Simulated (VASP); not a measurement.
Set up this calculation in VASP 6.6.1, as the native input.

```yaml
Task: single point
Functional: PBEsol
Potentials_or_basis: VASP PAW PBE potentials, release 64 (Mo_sv)
Cutoff: 520 eV
k_mesh: 26 × 26 × 26
Occupations: gaussian, width 0.15 eV
Spin: no spin polarisation
Dipole_correction: no
Further_INCAR_settings: ALGO = Normal; EDIFF = 1e-06; NBANDS = 13
```

The structure of Mo lies in POSCAR:

```
Mo
1.0
   -1.6037697628      1.6037697628      1.6037697628
    1.6037697628     -1.6037697628      1.6037697628
    1.6037697628      1.6037697628     -1.6037697628
Mo
1
Direct
    0.0000000000      0.0000000000      0.0000000000
```

This cell differs from its parent crystal: strain +0.025 along x and y, +0.025 along z.

These files were run (other wordings do the same):

INCAR

```
SYSTEM = Mo
ALGO = Normal ; EDIFF = 1E-6
ENCUT = 520 ; GGA = PS
ISIF = 2 ; ISMEAR = 0
LASPH = .True. ; LCHARG = .False.
LREAL = .False. ; LWAVE = .False.
NBANDS = 13 ; NELM = 60
PREC = Accurate ; SIGMA = 0.15
```

KPOINTS

```
k-points
0
Gamma
  26 26 26
  0 0 0
```

Potentials or basis: VASP PAW PBE potentials, release 64 (Mo_sv).

The run is started by

```console
$ cat potpaw_PBE.64/Mo_sv/POTCAR > POTCAR
$ mpirun -np 1 vasp_std > vasp.out
```

Results of the run:

* Pressure: -17.3 GPa
* Band gap on the k mesh: zero (bands 7 and 8 overlap by 4.98 eV)

Caveat: the cell differs from its parent crystal (strain +0.025 along x and y, +0.025 along z); the cell stands under tension; the PAW data sets were made with another functional, which shifts forces and pressure a little.

Run time: 2.3 min on 1 thread of Intel Xeon 8259CL, on a shared host, peak memory 0.23 GiB.
